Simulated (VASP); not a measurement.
# Hg (P-3m1) in VASP: further runs

Runs on Hg. Level: PBE. Tasks: single point.

Program: VASP 6.6.1. These are calculated values, not measurements. Logs are shortened: lines on timing, memory, paths and dates and some standing lists are left out, and cuts for length are marked.

**1. The cell of the first run**

The structure is trigonal, space group P-3m1 (No. 164). The conventional cell has a = 3.462 Å, b = 3.462 Å, c = 5.488 Å, α = 90.00°, β = 90.00°, γ = 120.00°. Hg (site symmetry 3m) has 12 Hg at 3.10 to 3.70 Å within 4.1 Å.

**2. Single point, PBE (one atom moved)**

INCAR

```
SYSTEM = Hg
  ALGO = Fast
  EDIFF = 1E-6
  ENCUT = 520
  GGA = PE
  ISIF = 2
  ISMEAR = 0
  LASPH = .True.
  LCHARG = .False.
  LREAL = .False.
  LWAVE = .False.
  NBANDS = 19
  NELM = 100
  PREC = Accurate
  SIGMA = 0.05
```

KPOINTS

```
k-points
0
Gamma
  12 12 8
  0 0 0
```

POSCAR

```
Hg
1.0
    3.4618096384      0.0000000000      0.0000000000
   -1.7309048192      2.9980150899      0.0000000000
    0.0000000000      0.0000000000      5.4875482800
Hg
2
Direct
    0.6666666700      0.3333333300      0.7500000000
    0.3333333300      0.6666666700      0.3183365286
```

Potentials or basis: VASP PAW PBE potentials, release 64 (Hg).

Launch:

```sh
cat potpaw_PBE.64/Hg/POTCAR > POTCAR
mpirun -np 1 vasp_std > vasp.out
```

OUTCAR:

```text
SYSTEM = Hg
   EDIFF = 1E-6
   ENCUT = 520
   GGA = PE
   ISIF = 2
   ISMEAR = 0
   LASPH = .True.
   LREAL = .False.
   NELM = 100
   PREC = Accurate

 ion  position               nearest neighbor table
   1  0.667  0.333  0.750-   2 3.10   2 3.10   2 3.10   2 3.70   2 3.70   2 3.70
   2  0.333  0.667  0.318-   1 3.10   1 3.10   1 3.10   1 3.70   1 3.70   1 3.70

  LATTYP: Found a hexagonal cell.
 ALAT       =     3.4618096384
 C/A-ratio  =     1.5851675433

  Lattice vectors:

 A1 = (   3.4618096384,   0.0000000000,   0.0000000000)
 A2 = (  -1.7309048192,   2.9980150899,   0.0000000000)
 A3 = (   0.0000000000,   0.0000000000,   5.4875482800)

Analysis of symmetry for initial positions (statically):
=====================================================================
 Subroutine PRICEL returns:
 Original cell was already a primitive cell.

 Routine SETGRP: Setting up the symmetry group for a
 hexagonal supercell.

 Subroutine GETGRP returns: Found 12 space group operations
 (whereof  6 operations were pure point group operations)
 out of a pool of 24 trial point group operations.

The static configuration has the point symmetry C_3v.
 The point group associated with its full space group is D_3d.

Analysis of symmetry for dynamics (positions and initial velocities):
=====================================================================
 Subroutine PRICEL returns:
 Original cell was already a primitive cell.

 Routine SETGRP: Setting up the symmetry group for a
 hexagonal supercell.

 Subroutine GETGRP returns: Found 12 space group operations
 (whereof  6 operations were pure point group operations)
 out of a pool of 24 trial point group operations.

The dynamic configuration has the point symmetry C_3v.
 The point group associated with its full space group is D_3d.

 Subroutine INISYM returns: Found 12 space group operations
 (whereof  6 operations are pure point group operations),
 and found     1 'primitive' translations

----------------------------------------------------------------------------------------

                                     Primitive cell

  volume of cell :      56.9528

  direct lattice vectors                    reciprocal lattice vectors
     3.461809638  0.000000000  0.000000000     0.288866259  0.166777012  0.000000000
    -1.730904819  2.998015090  0.000000000     0.000000000  0.333554025  0.000000000
     0.000000000  0.000000000  5.487548280     0.000000000  0.000000000  0.182230743

[... 82 lines left out ...]
   NELM   =    100;   NELMIN=  2; NELMDL= -5     # of ELM steps
   EDIFF  = 0.1E-05   stopping-criterion for ELM
   LREAL  =      F    real-space projection
   EDIFFG = 0.1E-04   stopping-criterion for IOM
   NSW    =      0    number of steps for IOM
   IBRION =     -1    ionic relax: 0-MD 1-quasi-New 2-CG
   NFREE  =      0    steps in history (QN), initial steepest desc. (CG)
   ISIF   =      2    stress and relaxation
   ISYM   =      2    0-nonsym 1-usesym 2-fastsym
   POTIM  = 0.5000    time-step for ionic-motion
   TEBEG  =    0.0;   TEEND  =   0.0 temperature during run
   PSTRESS=    0.0 pullay stress
   NELECT =      24.0000    total number of electrons
   NUPDOWN=      -1.0000    fix difference up-down
   EMIN   =  10.00;   EMAX   =-10.00  energy-range for DOS
   EFERMI =   0.00;   METHOD = LEGACY
   ISMEAR =     0;   SIGMA  =   0.05  broadening in eV -4-tet -1-fermi 0-gaus
   EFERMI_NEDOS =   21; number of points for ismear=-14 and -15
   IALGO  =     68    algorithm
   IMIX   =      4    mixing-type and parameters
     AMIX     =   0.40;   BMIX     =  1.00
     AMIX_MAG =   1.60;   BMIX_MAG =  1.00
  volume/ion in A,a.u.               =      28.48       192.17
  Fermi-wavevector in a.u.,A,eV,Ry     =   1.227364  2.319382 20.496128  1.506423
  Thomas-Fermi vector in A             =   2.362330
   LORBIT       =      0    0 simple, 1 ext, 2 COOP (PROOUT), +10 PAW based schemes
   GGA     = PE    functional components
   LHFCALC =     F    Hartree Fock is set to
   AEXX    =    0.0000 exact exchange contribution
   IVDW    =     0    specifies the selected vdW correction
   LEPSILON=     F    determine dielectric tensor
   LRPA    =     F    only Hartree local field effects (RPA)
 non-spin polarized calculation
 RMM-DIIS sequential band-by-band and
 Gauss-broadening in eV      SIGMA  =   0.05
  energy-cutoff  :      520.00
  volume of cell :       56.95
 maximum number of plane-waves:      1560
 NGX is ok and might be reduce to    28

 number of electron      24.0000001 magnetization

 Free energy of the ion-electron system (eV)
  ---------------------------------------------------
  ext. energy  EPLUGINS =         0.00000000
  ---------------------------------------------------
  free energy    TOTEN  =        -0.24585879 eV

  energy without entropy =       -0.24529708  energy(sigma->0) =       -0.24557794

 E-fermi :   1.0531     XC(G=0):  -9.7980

 val. band max:        1.0449431511   @ k =   0.2500   0.1667   0.0000
 cond. band min:       1.0652246530   @ k =   0.0833  -0.0000   0.0000
 fundamental gap:      0.0202815018
 Fermi energy:         1.0530716389

 k-point     1 :       0.0000    0.0000    0.0000
  band No.  band energies     occupation
      1      -6.4289      2.00000
      2      -5.8026      2.00000
      3      -5.1996      2.00000
      4      -5.1996      2.00000
      5      -5.1440      2.00000
      6      -5.1440      2.00000
[... 505 lines left out ...]
      6      -4.9719      2.00000
[... 11 lines left out ...]
     18      14.3970      0.00000
     19      14.6985      0.00000

 [... further k-points ...]

------------------------ aborting loop because EDIFF is reached ----------------------------------------

  FORCE on cell =-STRESS in cart. coord.  units (eV):
  Direction    XX          YY          ZZ          XY          YZ          ZX
  --------------------------------------------------------------------------------------
  -------------------------------------------------------------------------------------
  Total        0.7889546      0.7889546      1.0103585      0.0000000     -0.0000000      0.0000000
  in kB       22.1945958     22.1945958     28.4230529      0.0000000     -0.0000000      0.0000000
  external PRESSURE =      24.2707482 kB  Pullay stress =       0.0000000 kB

 VOLUME and BASIS-vectors are now :
 -----------------------------------------------------------------------------
  energy-cutoff  :      520.00
  volume of cell :       56.95
      direct lattice vectors                 reciprocal lattice vectors
     3.461809638  0.000000000  0.000000000     0.288866259  0.166777012  0.000000000
    -1.730904819  2.998015090  0.000000000     0.000000000  0.333554025  0.000000000
     0.000000000  0.000000000  5.487548280     0.000000000  0.000000000  0.182230743

 POSITION                                       TOTAL-FORCE (eV/Angst)
 -----------------------------------------------------------------------------------
      1.73090      0.99934      4.11566        -0.000000      0.000000      0.632983
     -0.00000      1.99868      1.74689         0.000000      0.000000     -0.632983
 -----------------------------------------------------------------------------------
    total drift:                                0.000000     -0.000000      0.000010

  FREE ENERGIE OF THE ION-ELECTRON SYSTEM (eV)
  ---------------------------------------------------
  free  energy   TOTEN  =        -0.2458587891 eV

  energy  without entropy=       -0.2452970831  energy(sigma->0) =       -0.24557794
```

It took 3 min on 1 thread of Oxide Virtual Turin-like, shared host; peak memory 0.22 GiB.

What came out:

```
Free energy            : -0.2459 eV
Pressure               : 2.4 GPa
Largest force          : 0.633 eV/Å
Band gap on the k mesh : zero (bands 12 and 13 overlap by 0.19 eV)
```

Forces on the atoms (eV/Å):
```
Hg   0.000  0.000  0.633
Hg   0.000  0.000 -0.633
```

Stress tensor (GPa, compression positive):
```
2.22 0.00 0.00
0.00 2.22 0.00
0.00 0.00 2.84
```

Levels at points of the mesh, in eV from the Fermi level:
```csv
k point,band 9,band 10,band 11,band 12,band 13,band 14,band 15,band 16
"(0.00, 0.00, 0.00)",-5.79,-5.31,-5.31,-1.28,-0.20,10.95,10.95,12.61
"(0.50, 0.00, 0.00)",-5.38,-5.20,-2.32,-1.70,2.54,3.24,4.62,6.49
"(0.00, 0.00, 0.50)",-5.65,-5.36,-5.36,-4.72,5.71,7.68,11.63,11.63
"(0.50, 0.00, 0.50)",-5.39,-5.29,-1.63,-0.84,-0.05,0.93,7.71,9.24
```

Caveat: the cell differs from its parent crystal (one atom moved); spin-orbit coupling is left out, which moves the levels of the heavy elements.

**3. Single point, PBE (strained and its atoms moved)**

INCAR

```
PREC     = Accurate       # precision mode
ENCUT    = 520            # plane-wave cutoff, eV
EDIFF    = 1E-6           # SCF threshold, eV
ISMEAR   = 0              # smearing method
SIGMA    = 0.05           # smearing width, eV
LREAL    = F              # projectors in reciprocal space
LASPH    = T              # aspherical terms in the spheres
NELM     = 100            # most SCF steps
ALGO     = Normal         # electronic algorithm
ISIF     = 2              # what is computed and relaxed
LWAVE    = F              # write WAVECAR
LCHARG   = T              # write CHGCAR
GGA      = PE             # functional
LELF     = T              # ELF
LVHAR    = T            
NBANDS   = 19             # bands
```

KPOINTS

```
Automatic mesh
0
Gamma
  12 12 8
```

POSCAR

```
Hg
1.0
    3.6128137748      0.0000000000      0.0000000000
   -1.8064068874      3.1287885081      0.0000000000
    0.0000000000      0.0000000000      5.5622886876
Hg
2
Direct
    0.6666666700      0.3333333300      0.7317769257
    0.3333333300      0.6666666700      0.2682230743
```

Potentials or basis: VASP PAW PBE potentials, release 64 (Hg).

Launch:

```sh
cat potpaw_PBE.64/Hg/POTCAR > POTCAR
mpirun -np 1 vasp_std > vasp.out
```

OUTCAR:

```text
PREC = Accurate
   ENCUT = 520
   EDIFF = 1E-6
   ISMEAR = 0
   LREAL = F
   LASPH = T
   NELM = 100
   ISIF = 2
   GGA = PE

 ion  position               nearest neighbor table
   1  0.667  0.333  0.732-   2 3.32   2 3.32   2 3.32   2 3.64   2 3.64   2 3.64
   2  0.333  0.667  0.268-   1 3.32   1 3.32   1 3.32   1 3.64   1 3.64   1 3.64

  LATTYP: Found a hexagonal cell.
 ALAT       =     3.6128137748
 C/A-ratio  =     1.5396001661

  Lattice vectors:

[... 713 lines left out ...]

 [... further k-points ...]

------------------------ aborting loop because EDIFF is reached ----------------------------------------

  FORCE on cell =-STRESS in cart. coord.  units (eV):
  Direction    XX          YY          ZZ          XY          YZ          ZX
  --------------------------------------------------------------------------------------
  -------------------------------------------------------------------------------------
  Total        0.0679038      0.0679038      0.1609481      0.0000000      0.0000000      0.0000000
  in kB        1.7303317      1.7303317      4.1012967      0.0000000      0.0000000      0.0000000
  external PRESSURE =       2.5206533 kB  Pullay stress =       0.0000000 kB

 VOLUME and BASIS-vectors are now :
 -----------------------------------------------------------------------------
  energy-cutoff  :      520.00
  volume of cell :       62.87
      direct lattice vectors                 reciprocal lattice vectors
     3.612813775  0.000000000  0.000000000     0.276792567  0.159806263  0.000000000
    -1.806406887  3.128788508  0.000000000     0.000000000  0.319612527  0.000000000
     0.000000000  0.000000000  5.562288688     0.000000000  0.000000000  0.179782111

 POSITION                                       TOTAL-FORCE (eV/Angst)
 -----------------------------------------------------------------------------------
      1.80641      1.04293      4.07035        -0.000000      0.000000      0.199089
     -0.00000      2.08586      1.49193         0.000000      0.000000     -0.199089
 -----------------------------------------------------------------------------------
    total drift:                                0.000000      0.000000      0.000000

  FREE ENERGIE OF THE ION-ELECTRON SYSTEM (eV)
  ---------------------------------------------------
  free  energy   TOTEN  =        -0.3580017492 eV

  energy  without entropy=       -0.3580017491  energy(sigma->0) =       -0.35800175
```

OSZICAR:

```text
N       E                     dE             d eps       ncg     rms          rms(c)
DAV:   1     0.174300596822E+03    0.17430E+03   -0.12032E+04  4978   0.117E+03
DAV:   2     0.427774975132E+01   -0.17002E+03   -0.16140E+03  5209   0.302E+02
DAV:   3    -0.367477792036E+00   -0.46452E+01   -0.46186E+01  5635   0.540E+01
DAV:   4    -0.377094940197E+00   -0.96171E-02   -0.96153E-02  5364   0.244E+00
DAV:   5    -0.377114179846E+00   -0.19240E-04   -0.19240E-04  5482   0.101E-01    0.211E+00
DAV:   6    -0.358450280155E+00    0.18664E-01   -0.49274E-02  5450   0.211E+00    0.171E+00
DAV:   7    -0.357692692523E+00    0.75759E-03   -0.81931E-03  5383   0.710E-01    0.768E-01
DAV:   8    -0.357951614269E+00   -0.25892E-03   -0.10705E-03  5250   0.339E-01    0.354E-02
DAV:   9    -0.357982527365E+00   -0.30913E-04   -0.22259E-05  5603   0.394E-02    0.131E-02
DAV:  10    -0.358001752436E+00   -0.19225E-04   -0.24286E-05  5263   0.361E-02    0.180E-03
DAV:  11    -0.358001749195E+00    0.32419E-08   -0.11557E-07  3520   0.169E-03
   1 F= -.35800175E+00 E0= -.35800175E+00  d E =-.603860E-10
```

It took 2.7 min on 1 thread of Oxide Virtual Turin-like, shared host; peak memory 0.22 GiB.

Results:

* Free energy: -0.3580 eV
* Pressure: 0.3 GPa
* Largest force: 0.199 eV/Å
* Band gap on the k mesh: 0.39 eV (least direct gap 1.31 eV)

Forces on the atoms (eV/Å):
```
Hg   0.000  0.000  0.199
Hg   0.000  0.000 -0.199
```

Stress tensor (GPa, compression positive):
```
0.17 0.00 0.00
0.00 0.17 0.00
0.00 0.00 0.41
```

Levels at points of the mesh, in eV from the valence-band top:
| k point | band 8 | band 9 | band 10 | band 11 | band 12 | band 13 | band 14 | band 15 | band 16 | band 17 |
| --- | --- | --- | --- | --- | --- | --- | --- | --- | --- | --- |
| (0.00, 0.00, 0.00) | -5.43 | -5.43 | -5.02 | -5.02 | -0.94 | 0.39 | 10.20 | 10.20 | 12.25 | 12.25 |
| (0.50, 0.00, 0.00) | -5.10 | -5.03 | -4.93 | -2.14 | -1.36 | 2.69 | 3.69 | 4.52 | 6.33 | 6.89 |
| (0.00, 0.00, 0.50) | -5.23 | -5.16 | -5.09 | -5.09 | -4.40 | 6.39 | 7.33 | 11.00 | 11.00 | 11.38 |
| (0.50, 0.00, 0.50) | -5.04 | -5.04 | -5.01 | -1.30 | -0.88 | 0.58 | 1.06 | 7.74 | 8.51 | 9.13 |

Caveat: the cell differs from its parent crystal (strained and its atoms moved); spin-orbit coupling is left out, which moves the levels of the heavy elements. A k mesh can miss the band edges.

The gap in the log of VASP goes by the Fermi energy; the results here count the filled bands.